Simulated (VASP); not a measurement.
Ba, 1 atom in the cell. Symmetry: Fm-3m, No. 225, cubic system. The conventional cell has a = 6.132 Å, b = 6.132 Å, c = 6.132 Å, α = 90.00°, β = 90.00°, γ = 90.00°. Ba (site symmetry m-3m) has 12 Ba at 4.34 Å within 5.7 Å. This isn't the form of Ba at room conditions, which is bcc. This cell differs from its parent crystal: Mg replaced by Ba, lengths x 1.315, strained.

| Quantity | Value |
| --- | --- |
| Program | VASP 6.6.1 |
| Task | single point |
| Functional | PBE |
| Potentials or basis | VASP PAW PBE potentials, release 64 (Ba_sv) |
| Cutoff | 500 eV |
| k mesh | 12 × 12 × 12 |
| Occupations | gaussian, width 0.1 eV |
| Spin | no spin polarisation |
| Dipole correction | no |
| Further INCAR settings | ALGO = Normal; EDIFF = 1e-06; NBANDS = 11 |

Potentials or basis: VASP PAW PBE potentials, release 64 (Ba_sv).

Launch:

```sh
$ cat potpaw_PBE.64/Ba_sv/POTCAR > POTCAR
$ mpirun -np 1 vasp_std > vasp.out
```

Hardware: 1 thread of Intel(R) Xeon(R) Platinum 8259CL CPU @ 2.50GHz (Skylake/Cascade Lake), on a shared host.

Estimate the wall time of this run.

Run time: 31 s on 1 thread of Intel(R) Xeon(R) Platinum 8259CL CPU @ 2.50GHz (Skylake/Cascade Lake), with other jobs on the host, peak memory 0.19 GiB. Counts: scf iterations 10, k points 72.
